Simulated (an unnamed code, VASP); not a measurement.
## Two plane-wave programs on W

The input INCAR:

```
SYSTEM = W
PREC     = Accurate       ! precision mode
ENCUT    = 400            ! plane-wave cutoff, eV
EDIFF    = 1E-6           ! SCF threshold, eV
ISMEAR   = 1              ! smearing method
SIGMA    = 0.1            ! smearing width, eV
LREAL    = .FALSE.        ! projectors in reciprocal space
LASPH    = .TRUE.         ! aspherical terms in the spheres
NELM     = 120            ! most SCF steps
ALGO     = Normal         ! electronic algorithm
ISIF     = 2              ! what is computed and relaxed
LWAVE    = .FALSE.        ! write WAVECAR
LCHARG   = .FALSE.        ! write CHGCAR
LDIPOL   = .TRUE.       
IDIPOL   = 3            
DIPOL    = 0.5 0.5 0.650
GGA      = PE             ! functional
IVDW     = 12             ! dispersion correction
NBANDS   = 36             ! bands
GGA_COMPAT= .FALSE.      
NELMDL   = -8
```

File KPOINTS:

```
regular mesh
0
G
  10 10 1
  0 0 0
```

File POSCAR:

```
W
1.0
    3.1954001040      0.0000000000      0.0000000000
    0.0000000000      3.1954001040      0.0000000000
    0.0000000000      0.0000000000     25.0151986598
W
4
Direct
    0.0000000000      0.0000000000      0.5598081611
    0.5000000000      0.5000000000      0.6186329454
    0.0000000000      0.0000000000      0.6841869422
    0.5000000000      0.5000000000      0.7387594593
```

Input for the unnamed code:

```yaml
crystal:
  lattice:
    - [3.195400104, 0.0, 0.0]
    - [0.0, 3.195400104, 0.0]
    - [0.0, 0.0, 25.015198659]
  atoms:
    - { symbol: W, position: [0.0, 0.0, 0.559808163] }
    - { symbol: W, position: [0.5, 0.5, 0.6186329462] }
    - { symbol: W, position: [0.0, 0.0, 0.6841869443] }
    - { symbol: W, position: [0.5, 0.5, 0.7387594614] }
basis:
  ecutwfc: 420
kpoints:
  mp_grid: { grid: [10, 10, 1] }
hamiltonian:
  xc: pbe
  dispersion: d3bj
  pseudopotentials: { kind: paw, paw: { folder: soft_1 } }
scf:
  occupations: { method: methfessel_paxton, width: 0.1 }
  n_extra_bands: 8
  max_iter: 160
output:
  forces: true
  eigenvalues: true
  write_density: true
  write_potential: true
  elf: true
  volumetric_format: npy
efield:
  axis: 3
  dipole_correction: true
```

Alike in both runs: task single point; functional PBE; dispersion D3(BJ); k mesh 10 × 10 × 1; occupations methfessel-paxton of order 1, width 0.1 eV; no spin polarisation.

```csv
,VASP,unnamed code
version,VASP 6.6.1,unnamed code
potentials or method,"VASP PAW PBE potentials, release 64 (W_sv), cutoff 400 eV","scalar-relativistic, plane waves, PAW"
valence electrons in the cell,56,56
```

```csv
,VASP,unnamed code,unnamed code less VASP
gap on the k mesh at the Fermi level (eV),none,none,-
rms of the force components (eV/Å),0.623,0.628,+0.0046
```

Atom by atom the forces differ by 0.016 eV/Å (rms over components). A gap of «none» marks a metal or a gap that the smearing closes. The unnamed code's warnings: xc potential rough in thin density.

Neither program's run includes spin-orbit coupling.

Run times:

- unnamed code: 4.8 s of wall time on 4 threads of an AMD EPYC 7R32 (Zen 2), started by `dft run input.yaml --threads 4 --pin off --max-ram 10240MiB --backend cpu --events-out ev --progress --plain --runs-dir out`.

Each time is that of a single run on a host shared with other jobs, which can slow it. A run may also have computed things that aren't shown. The unnamed code was a development build.
